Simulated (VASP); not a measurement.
Set up this calculation in VASP 6.6.1, as the native input.

| Quantity | Value |
| --- | --- |
| Task | single point |
| Functional | r2SCAN |
| Potentials or basis | VASP PAW PBE potentials, release 64 (V_sv, N) |
| Cutoff | 520 eV |
| k mesh | 12 × 12 × 12 |
| Occupations | gaussian, width 0.1 eV |
| Spin | no spin polarisation |
| Dipole correction | no |
| Further INCAR settings | ALGO = Normal; EDIFF = 1e-06; NBANDS = 32 |

The system is VN2.

```
V N
1.0
    -2.10564    2.10564    2.39991
     2.10564   -2.10564    2.39991
     2.10564    2.10564   -2.39991
V N
2 4
Direct
  0.25000 0.25000 0.00000
  0.75000 0.75000 0.00000
  0.11537 0.61537 0.73073
  0.61537 0.88463 0.50000
  0.88463 0.38463 0.26927
  0.38463 0.11537 0.50000
```

The input as run:

POSCAR

```
VN2
1.0
   -2.1056399782      2.1056399782      2.3999081224
    2.1056399782     -2.1056399782      2.3999081224
    2.1056399782      2.1056399782     -2.3999081224
V N
2 4
Direct
    0.2500000000      0.2500000000      0.0000000000
    0.7500000000      0.7500000000      0.0000000000
    0.1153652889      0.6153652889      0.7307305779
    0.6153652889      0.8846347111      0.5000000000
    0.8846347111      0.3846347111      0.2692694221
    0.3846347111      0.1153652889      0.5000000000
```

INCAR.step1

```
  PREC = Accurate
  ENCUT = 520
  ISMEAR = 0
  SIGMA = 0.1
  LREAL = False
  LASPH = True
  NELM = 60
  NBANDS = 32
  GGA = PE
  ALGO = Normal
  EDIFF = 1E-4
  LWAVE = True
  LCHARG = False
```

INCAR.step2

```
  PREC = Accurate
  ENCUT = 520
  EDIFF = 1E-6
  ISMEAR = 0
  SIGMA = 0.1
  LREAL = False
  LASPH = True
  NELM = 60
  ALGO = Normal
  ISIF = 2
  LWAVE = False
  LCHARG = True
  METAGGA = R2SCAN
  LMIXTAU = True
  LELF = True
  LVHAR = True
  NBANDS = 32
  ISTART = 1
```

KPOINTS

```
regular mesh
0
Gamma
  12 12 12
```

Potentials or basis: VASP PAW PBE potentials, release 64 (V_sv, N).

Run with:

```sh
$ cat potpaw_PBE.64/V_sv/POTCAR potpaw_PBE.64/N/POTCAR > POTCAR
$ cp INCAR.step1 INCAR
$ mpirun -np 1 vasp_std > vasp.out
$ cp INCAR.step2 INCAR
$ mpirun -np 1 vasp_std > vasp.out
```

Results of the run:

| Item | Value |
| --- | --- |
| Pressure | 26.2 GPa |
| Largest force | 0.073 eV/Å |
| Band gap on the k mesh | zero (bands 23 and 24 overlap by 0.49 eV) |

Caveat: the cell stands under pressure; the PAW data sets were made with another functional, which shifts forces and pressure a little; the run has no spin polarisation.

It took 11 min on 1 thread of Intel Xeon 8259CL, with other jobs on the host, peak memory 0.3 GiB.
